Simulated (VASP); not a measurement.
Write the native input for VASP 6.6.1 that does the following.

```
Task                   : single point
Functional             : PBE
Potentials or basis    : VASP PAW PBE potentials, release 64 (Pb_d)
Cutoff                 : 520 eV
k mesh                 : 10 × 10 × 10
Occupations            : gaussian, width 0.1 eV
Spin                   : no spin polarisation
Dipole correction      : no
Further INCAR settings : ALGO = Fast; EDIFF = 1e-06; NBANDS = 36
```

The structure of Pb lies in POSCAR:

```
Pb
1.0
    5.0339246145      0.0000000000      0.0000000000
    0.0000000000      5.0339246145      0.0000000000
    0.0000000000      0.0000000000      5.0339246145
Pb
4
Direct
    0.0009953648      0.0009953648      0.0009953648
    0.4990046352      0.9990046352      0.5009953648
    0.5009953648      0.4990046352      0.9990046352
    0.9990046352      0.5009953648      0.4990046352
```

One way to write it, as run:

INCAR

```
PREC     = Accurate       # precision mode
ENCUT    = 520            # plane-wave cutoff, eV
EDIFF    = 1E-6           # SCF threshold, eV
ISMEAR   = 0              # smearing method
SIGMA    = 0.1            # smearing width, eV
LREAL    = F              # projectors in reciprocal space
LASPH    = T              # aspherical terms in the spheres
NELM     = 100            # most SCF steps
ALGO     = Fast           # electronic algorithm
ISIF     = 2              # what is computed and relaxed
LWAVE    = F              # write WAVECAR
LCHARG   = F              # write CHGCAR
GGA      = PE             # functional
NBANDS   = 36             # bands
```

KPOINTS

```
regular mesh
0
Gamma
  10 10 10
```

Potentials or basis: VASP PAW PBE potentials, release 64 (Pb_d).

Command:

```sh
$ cat potpaw_PBE.64/Pb_d/POTCAR > POTCAR
$ mpirun -np 1 vasp_std > vasp.out
```

Results of the run:

```
Pressure               : 0.0 GPa
Largest force          : 0.011 eV/Å
Band gap on the k mesh : zero (bands 28 and 29 overlap by 2.19 eV)
```

Caveat: spin-orbit coupling is left out, which moves the levels of the heavy elements.

It took 2.8 min on 1 thread of Intel(R) Xeon(R) 6975P-C (Granite Rapids) (shared host), peak memory 0.4 GiB.
